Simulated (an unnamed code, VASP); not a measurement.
## Two plane-wave programs on TiS2

The input POSCAR:

```
TiS2
1.0
    3.6084164206      0.0000000001      0.0000000000
   -1.8042082104      3.1249802877      0.0000000000
    0.0000000000      0.0000000000      5.7387202085
Ti S
1 2
Direct
    0.0000000000      0.0000000000      0.0000000000
    0.3333333333      0.6666666667      0.2313471938
    0.6666666667      0.3333333333      0.7686528062
```

Contents of INCAR.step1:

```
ALGO = Normal
EDIFF = 1E-5
ENCUT = 550
GGA = PE
GGA_COMPAT = False
ISMEAR = 0
LASPH = True
LCHARG = False
LREAL = False
LWAVE = True
NBANDS = 19
NELM = 120
PREC = Accurate
SIGMA = 0.01
```

INCAR.step2

```
ALGO = Normal
EDIFF = 1E-6
ENCUT = 550
GGA_COMPAT = False
ISIF = 2
ISMEAR = 0
ISTART = 1
LASPH = True
LCHARG = False
LMIXTAU = True
LREAL = False
LWAVE = False
METAGGA = R2SCAN
NBANDS = 19
NELM = 120
PREC = Accurate
SIGMA = 0.01
```

The input KPOINTS:

```
k-points
0
Gamma
  12 12 4
```

Input for the unnamed code:

```yaml
crystal:
  lattice:
    - [3.6084164206, 1.0e-10, 0.0]
    - [-1.8042082104, 3.1249802877, 0.0]
    - [0.0, 0.0, 5.7387202085]
  atoms:
    - { symbol: Ti, position: [0.0, 0.0, 0.0] }
    - { symbol: S, position: [0.3333333333, 0.6666666667, 0.2313471938] }
    - { symbol: S, position: [0.6666666667, 0.3333333333, 0.7686528062] }
kpoints:
  mp_grid: { grid: [12, 12, 4] }
  band_path:
    path:
      - [0.0, 0.0, 0.0]
      - [0.5, 0.0, 0.0]
      - [0.3333333333, 0.3333333333, 0.0]
      - [0.0, 0.0, 0.5]
      - [0.5, 0.0, 0.5]
      - [0.3333333333, 0.3333333333, 0.5]
      - [-0.088542, 0.041667, 0.0]
      - [0.0, 0.5, 0.5]
    npoints: 1
hamiltonian:
  xc: r2scan
scf:
  occupations: { method: fixed }
  n_extra_bands: 4
output:
  forces: true
  stress: true
  eigenvalues: true
  write_density: true
  write_potential: true
  elf: true
  volumetric_format: npy
```

Change from the starting cell: biaxial_xy strain +5.8%.

Alike in both runs: task single point; functional r2SCAN; k mesh 12 × 12 × 4; no spin polarisation.

|  | VASP | unnamed code |
| --- | --- | --- |
| version | VASP 6.6.1 | unnamed code |
| potentials or method | VASP PAW PBE potentials, release 64 (Ti_sv, S) | plane waves, PAW |
| plane-wave cutoff (eV) | 550 | 500 |
| occupations | gaussian, width 0.01 eV | fixed |
| valence electrons in the cell | 24 | 24 |

The unnamed code gave:

* gap on the k mesh at the Fermi level (eV): 0.40
* pressure (GPa): -5.2
* traceless stress, the component that is largest in VASP (GPa): 5.18
* rms of the force components (eV/Å): 0.018

Task: Estimate VASP's values.

Result: gap on the k mesh at the Fermi level (eV): 0.42; pressure (GPa): -5.1; traceless stress, the component that is largest in VASP (GPa): 5.17; rms of the force components (eV/Å): 0.012.

VASP's potentials were made for PBE, not for r2SCAN. Atom by atom the forces differ by 0.007 eV/Å (rms over components).

How long it took:

- unnamed code: 2.2 s of wall time on 4 threads of an Intel Xeon Platinum 8559C (Emerald Rapids), started by `dft run input.yaml --threads 4 --pin off --max-ram 3686MiB --backend cpu --events-out ev --progress --plain --runs-dir out`.

Each run was timed once on a shared host, so it is rough. A run may also have computed things that aren't shown. The unnamed code was a development build. These times show the scale of the cost.
